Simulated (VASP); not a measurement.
Write the native input for VASP 6.6.1 that does the following.

```yaml
Task: single point
Functional: r2SCAN
Potentials_or_basis: VASP PAW PBE potentials, release 64 (Zn)
Cutoff: 550 eV
k_mesh: 10 × 10 × 5
Occupations: fermi-dirac, width 0.05 eV
Spin: no spin polarisation
Dipole_correction: no
Further_INCAR_settings: ALGO = Normal; EDIFF = 1e-06; NBANDS = 19
```

Zn:

```
CELL_PARAMETERS angstrom
2.61546 0.00000 0.00000
-1.30773 2.26506 0.00000
0.00000 0.00000 4.86456
ATOMIC_POSITIONS crystal
Zn 0.33333 0.66667 0.25000
Zn 0.66667 0.33333 0.75000
```

The input as run:

POSCAR

```
Zn
1.0
    2.6154607829      0.0000000000      0.0000000000
   -1.3077303914      2.2650554806      0.0000000000
    0.0000000000      0.0000000000      4.8645609607
Zn
2
Direct
    0.3333333333      0.6666666667      0.2500000000
    0.6666666667      0.3333333333      0.7500000000
```

INCAR.step1

```
  ALGO = Normal
  EDIFF = 1E-5
  ENCUT = 550
  GGA = PE
  GGA_COMPAT = F
  ISMEAR = -1
  LASPH = T
  LCHARG = F
  LREAL = F
  LWAVE = T
  NBANDS = 19
  NELM = 120
  PREC = Accurate
  SIGMA = 0.05
```

INCAR.step2

```
  ALGO = Normal
  EDIFF = 1E-6
  ENCUT = 550
  GGA_COMPAT = F
  ISIF = 2
  ISMEAR = -1
  ISTART = 1
  LASPH = T
  LCHARG = T
  LELF = T
  LMIXTAU = T
  LREAL = F
  LVHAR = T
  LWAVE = F
  METAGGA = R2SCAN
  NBANDS = 19
  NELM = 120
  PREC = Accurate
  SIGMA = 0.05
```

KPOINTS

```
k-points
0
Gamma
  10 10 5
```

Potentials or basis: VASP PAW PBE potentials, release 64 (Zn).

Command:

```console
$ cat potpaw_PBE.64/Zn/POTCAR > POTCAR
$ cp INCAR.step1 INCAR
$ mpirun -np 1 vasp_std > vasp.out
$ cp INCAR.step2 INCAR
$ mpirun -np 1 vasp_std > vasp.out
```

Results of the run:

```
Pressure               : 0.3 GPa
Band gap on the k mesh : zero (bands 12 and 13 overlap by 4.22 eV)
```

Caveat: the PAW data sets were made with another functional, which shifts forces and pressure a little.

Wall time 61 s on 1 thread of Intel Xeon 8481C, on a shared host, peak memory 0.16 GiB.
